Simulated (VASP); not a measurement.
Wanted: the native input for a VASP 6.6.1 run.

* Task: single point
* Functional: PBE
* Dispersion: D3(BJ)
* Potentials or basis: VASP PAW PBE potentials, release 64 (F_h, H_h)
* Cutoff: 1010 eV
* k mesh: 1 × 1 × 1
* Occupations: fermi-dirac, width 0.02 eV
* Spin: no spin polarisation
* Dipole correction: no
* Further INCAR settings: LREAL = Auto; ALGO = Normal; EDIFF = 1e-06; NBANDS = 46

The structure of HF lies in POSCAR:

```
HF
1.0
    6.2140660000      0.3279330000      0.2380690000
    0.3279330000      5.1732720000      0.0907370000
    0.2380690000      0.0907370000      6.4086900000
F H
8 8
Direct
    0.8151255868      0.4580792082      0.4697651366
    0.8772775975      0.8532621097      0.1504870661
    0.0969193261      0.4585864409      0.9789232675
    0.4010406890      0.9963982349      0.7962180192
    0.0405894862      0.0557937374      0.7522090077
    0.7154318171      0.6908063740      0.7864159703
    0.2381678004      0.7895745099      0.3473028041
    0.4942047971      0.3721436546      0.3034439112
    0.6909845307      0.4248143196      0.3925999895
    0.8977261741      0.7634027804      0.0299297281
    0.0461706703      0.3196055879      0.9042890423
    0.5100921998      0.8482312811      0.7846060425
    0.1947168019      0.0103808878      0.7531963685
    0.7612208777      0.5747879481      0.6583439631
    0.1167940263      0.8241849427      0.2619273040
    0.3863841957      0.5266164860      0.3103645676
```

The input as run:

INCAR

```
PREC = Accurate
ENCUT = 1010
EDIFF = 1E-6
ISMEAR = -1
SIGMA = 0.02
LREAL = Auto
LASPH = T
NELM = 120
ALGO = Normal
ISIF = 2
LWAVE = F
LCHARG = T
GGA = PE
IVDW = 12
LELF = T
LVHAR = T
NBANDS = 46
GGA_COMPAT = F
```

KPOINTS

```
Automatic mesh
0
Gamma
  1 1 1
```

Potentials or basis: VASP PAW PBE potentials, release 64 (F_h, H_h).

Launch:

```console
$ cat potpaw_PBE.64/F_h/POTCAR potpaw_PBE.64/H_h/POTCAR > POTCAR
$ mpirun -np 1 vasp_gam > vasp.out
```

It gave:

- Pressure: 1.1 GPa
- Largest force: 2.527 eV/Å
- Dispersion energy per atom: -0.024 eV

Caveat: the k points lie up to 1.22 Å⁻¹ apart, too coarse for converged energies, forces and pressures; the atoms stand as in a frame of molecular dynamics.

Run time: 33 s on 1 thread of Intel(R) Xeon(R) 6975P-C (Granite Rapids), with other jobs on the host, peak memory 0.49 GiB.
